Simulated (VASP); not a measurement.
Input of a VASP 6.6.1 run:

POSCAR

```
Ir
1.0
    0.0000000000      1.9156000000      1.9156000000
    1.9156000000      0.0000000000      1.9156000000
    1.9156000000      1.9156000000      0.0000000000
Ir
1
Direct
    0.0000000000      0.0000000000      0.0000000000
```

INCAR.step1

```
SYSTEM = Ir
PREC = Accurate ; ENCUT = 440
ISMEAR = 0 ; SIGMA = 0.05
LREAL = .FALSE. ; LASPH = .TRUE.
NELM = 120 ; NBANDS = 10
GGA = PE ; ALGO = Normal
EDIFF = 1E-5 ; LWAVE = .TRUE.
LCHARG = .FALSE. ; GGA_COMPAT = .FALSE.
```

The input INCAR.step2:

```
SYSTEM = Ir
PREC = Accurate ; ENCUT = 440
EDIFF = 1E-8 ; ISMEAR = 0
SIGMA = 0.05 ; LREAL = .FALSE.
LASPH = .TRUE. ; NELM = 120
ALGO = Normal ; ISIF = 2
LWAVE = .FALSE. ; LCHARG = .FALSE.
METAGGA = R2SCAN ; LMIXTAU = .TRUE.
LEFG = .TRUE. ; NBANDS = 10
ISTART = 1 ; GGA_COMPAT = .FALSE.
```

KPOINTS

```
regular mesh
0
G
  20 20 20
  0 0 0
```

Potentials or basis: VASP PAW PBE potentials, release 64 (Ir).

Run with:

```sh
$ cat potpaw_PBE.64/Ir/POTCAR > POTCAR
$ cp INCAR.step1 INCAR
$ mpirun -np 1 vasp_std > vasp.out
$ cp INCAR.step2 INCAR
$ mpirun -np 1 vasp_std > vasp.out
```

Task: What does it give for the pressure?

Result: 6.4 GPa.

Task: Estimate the band gap on the k mesh.

Result: Zero (an odd number of electrons rules out a gap without spin polarisation).

Caveat: the cell stands under pressure; the PAW data sets were made with another functional, which shifts forces and pressure a little; spin-orbit coupling is left out, which moves the levels of the heavy elements.

The VASP run behind this needed 4.4 min (wall time) on one MPI rank of Intel Xeon 8481C. The host was shared with other jobs, which can slow a run.
